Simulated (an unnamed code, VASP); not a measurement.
## One calculation of Ge, two programs

```xyz
7
Lattice="3.6037 2.0806 3.6030 -3.6037 2.0806 3.6030 0.0000 -4.1612 3.6030" Properties=species:S:1:pos:R:3 pbc="T T T"
Ge    1.2562   -2.0551    4.9283
Ge    1.1517    2.1154    4.9283
Ge   -2.4078   -0.0603    4.9283
Ge   -1.2562    2.0551    5.8807
Ge   -1.1517   -2.1154    5.8807
Ge    2.4078    0.0603    5.8807
Ge    0.0000    0.0000    0.0000
```

Alike in both runs: functional PBE; k mesh 3 × 3 × 3; occupations gaussian, width 0.1 eV; no spin polarisation.

The unnamed code relaxed the structure, and its values are those at the end. VASP's run is a single point on that final structure, the one shown.

```csv
,VASP,unnamed code
version,VASP 6.6.1,unnamed code
potentials or method,"VASP PAW PBE potentials, release 64 (Ge_d)","scalar-relativistic, plane waves, PAW"
plane-wave cutoff (eV),520,420
valence electrons in the cell,98,98
```

```csv
,VASP,unnamed code,unnamed code less VASP
gap on the k mesh at the Fermi level (eV),none,none,-
pressure (GPa),0.2,0.2,+0.02
rms of the force components (eV/Å),0.004,0.005,+0.0008
```

A gap of «none» marks a metal or a gap that the smearing closes.

The k mesh is coarse, so the values compare programs but aren't converged.

How long it took:

- unnamed code: 19 s of wall time on 1 thread of an Intel Xeon Platinum 8559C (Emerald Rapids), started by `dft run input.yaml --threads 1 --pin off --max-ram 2560MiB --backend cpu --events-out ev --progress --plain --runs-dir out`.

Each time is that of a single run on a shared host, so it is rough. The unnamed code's time covers its whole relaxation, of 10 steps. The unnamed code was a development build. These times show the scale of the cost.
